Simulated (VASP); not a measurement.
Runs of VASP 6.6.1 on W. The structure is that of space group R-3m (No. 166), or close to it. The cells are those of the table. 

| cell | further INCAR settings | gap on the mesh (eV) | pressure (GPa) |
| --- | --- | --- | --- |
| a = 2.559 Å, angles 93.6°, 1 atom | ALGO = Fast; EDIFF = 1e-07; NBANDS = 13 | none | 12.3 |
| a = 3.508 Å, angles 117.6°, 1 atom | ALGO = Fast; EDIFF = 1e-06; NBANDS = 13 | none | (c) |
| a = 3.120 Å, angles 114.8°, 1 atom | ALGO = Fast; EDIFF = 1e-07; NBANDS = 13 | none | 23.3 |
| a = 2.958 Å, angles 112.6°, 1 atom | ALGO = Fast; EDIFF = 1e-06; NBANDS = 13 | none | (b) |
| a = 2.632 Å, angles 100.1°, 1 atom | ALGO = Fast; EDIFF = 1e-06; NBANDS = 13 | none | (a) |
| a = 2.922 Å, angles 112.6°, 1 atom | ALGO = Fast; EDIFF = 1e-06; NBANDS = 13 | none | -9.7 |
| a = 2.591 Å, angles 86.0°, 1 atom | ALGO = Fast; EDIFF = 1e-07; NBANDS = 13 | none | 2.2 |
| a = 2.590 Å, angles 93.6°, 1 atom | ALGO = Fast; EDIFF = 1e-07; NBANDS = 13 | none | 2.3 |

Alike in all rows: task single point; level LDA; potentials or basis VASP PAW LDA potentials, release 64 (W_sv); no spin polarisation; k mesh 22 × 22 × 22; cutoff (eV) 520; smearing gaussian 0.15 eV.

**Question.** Estimate the missing entries.

**Answer.** (a) -8.6; (b) -18.5; (c) 285.7.

Caveats: spin-orbit coupling is left out, which moves the levels of the heavy elements; the cell stands under pressure (at least some runs); the cell stands under tension (at least some runs); atoms lie so close that the PAW spheres overlap strongly, which falsifies energies and pressures (at least some runs).

A k mesh can miss the band edges, and the runs leave out spin-orbit coupling on W.

A gap of «none» marks levels without a gap at the run's occupations.

Timing: 8 timed runs behind this (LDA single point) took 1.8 to 4.9 min of wall time each (median 2 min), on one MPI rank of Intel Xeon 6975P-C. Launch command: `mpirun -np 1 vasp_std > vasp.out`. The hosts were shared, so the times are rough.
